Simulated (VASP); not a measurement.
Crystal: ZnCd3Se3S.

```
CELL_PARAMETERS angstrom
3.66536 0.00000 0.00000
0.00000 3.66536 0.00000
0.00000 0.00000 11.75177
ATOMIC_POSITIONS crystal
Zn 0.00000 0.00000 0.00000
Cd 0.00000 0.00000 0.27111
Cd 0.50000 0.50000 0.50000
Cd 0.00000 0.00000 0.72889
Se 0.50000 0.50000 0.26817
Se 0.00000 0.00000 0.50000
Se 0.50000 0.50000 0.73183
S 0.50000 0.50000 0.00000
```

The cell was generated, and may not be a known phase.

| Property | Result |
| --- | --- |
| Program | VASP 6.6.1 |
| Task | relaxation of cell and atoms |
| Functional | PBE |
| Potentials or basis | VASP PAW PBE potentials, release 64 (Zn, Cd, Se, S) |
| Cutoff | 500 eV |
| k mesh | 3 × 3 × 1 |
| Occupations | gaussian, width 0.15 eV |
| Spin | no spin polarisation |

At the start: pressure 17.9 GPa; volume 19.74 Å³/atom.

Q: Where does the relaxation end?

A: Over 21 steps the energy falls by 246.1 meV/atom and the volume is 26.97 Å³/atom (+36.7 %); space group P4/mmm (No. 123, to 0.1 Å) before and after.

The path:
```tsv
step	energy change (eV)	largest force (eV/Å)	pressure (GPa)	volume (Å³)
1	0.0000	0.4675	17.93	157.88
2	-1.2869	0.4527	-4.25	213.88
3	-1.6254	0.2726	0.22	192.15
4	-1.6252	0.2744	0.01	192.88
5	-1.6628	0.3425	-0.03	193.90
6	-1.7538	0.3810	0.08	196.82
7	-1.7245	0.3008	1.26	202.02
8	-1.7788	0.3368	0.43	199.00
9	-1.8093	0.3232	-0.05	201.88
10	-1.8468	0.3277	-0.93	208.09
11	-1.8383	0.3605	-2.18	220.85
12	-1.8567	0.3354	-1.48	213.01
13	-1.8814	0.3136	-1.23	212.81
14	-1.9340	0.2349	-0.42	212.20
15	-1.9260	0.2656	1.57	210.96
16	-1.9509	0.1491	0.37	211.68
17	-1.9510	0.1428	0.43	211.64
18	-1.9588	0.1235	0.24	212.98
19	-1.9619	0.1202	0.03	214.53
20	-1.9639	0.1049	0.00	214.84
21	-1.9687	0.0664	-0.09	215.78
```

Final structure:
```
Zn Cd Se S
1.0
     3.91216    0.00000    0.00000
     0.00000    3.91216    0.00000
     0.00000    0.00000   14.09896
Zn Cd Se S
1 3 3 1
Direct
  0.00000 0.00000 0.00000
  0.00000 0.00000 0.29918
  0.50000 0.50000 0.50000
  0.00000 0.00000 0.70082
  0.50000 0.50000 0.29742
  0.00000 0.00000 0.50000
  0.50000 0.50000 0.70258
  0.50000 0.50000 0.00000
```

Caveat: the k points lie up to 0.54 Å⁻¹ apart in the final cell, too coarse for converged energies and pressures of a metal; the volume moved by over 15 % at a fixed basis, so the end points are rough; the relaxation stopped at a loose force limit of 0.08 eV/Å, so its end isn't a converged minimum.

Time and hardware: the PBE cell relaxation behind this (8 atoms in its input) needed 8 min of wall time on one MPI rank of Intel Xeon 8481C. Command: `mpirun -np 1 vasp_std > vasp.out`. The host was shared, so the time is rough.
